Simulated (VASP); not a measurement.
## Sn3Se: single point with revPBE

Crystal: Sn3Se.

```
Se Sn
1.0
     4.80985    0.00000    0.00000
     0.00000    4.80985    0.00000
     0.00000    0.00000    4.80985
Se Sn
1 3
Cartesian
  0.0000 0.0000 0.0000
  0.0000 2.4049 2.4049
  2.4049 0.0000 2.4049
  2.4049 2.4049 0.0000
```

```
Program                : VASP 6.6.1
Task                   : single point
Functional             : revPBE
Potentials or basis    : VASP PAW PBE potentials, release 64 (Se, Sn_d)
Cutoff                 : 500 eV
k mesh                 : 5 × 5 × 5
Occupations            : fermi-dirac, width 0.1 eV
Spin                   : no spin polarisation
Dipole correction      : no
Further INCAR settings : ALGO = Normal; EDIFF = 1e-06; NBANDS = 32
```

* Pressure: -0.5 GPa
* Band gap on the k mesh: zero (bands 24 and 25 overlap by 1.41 eV)

Levels at points of the mesh, in eV from the Fermi level:
```csv
k point,band 21,band 22,band 23,band 24,band 25,band 26,band 27,band 28
"(0.00, 0.00, 0.00)",-4.06,-4.06,0.01,0.01,0.01,2.26,2.26,2.26
```

It took 30 s on 1 thread of Intel Xeon 8481C, with other jobs on the host, peak memory 0.2 GiB.

Caveat: the PAW data sets were made with another functional, which shifts forces and pressure a little; spin-orbit coupling is left out, which moves the levels of the heavy elements.
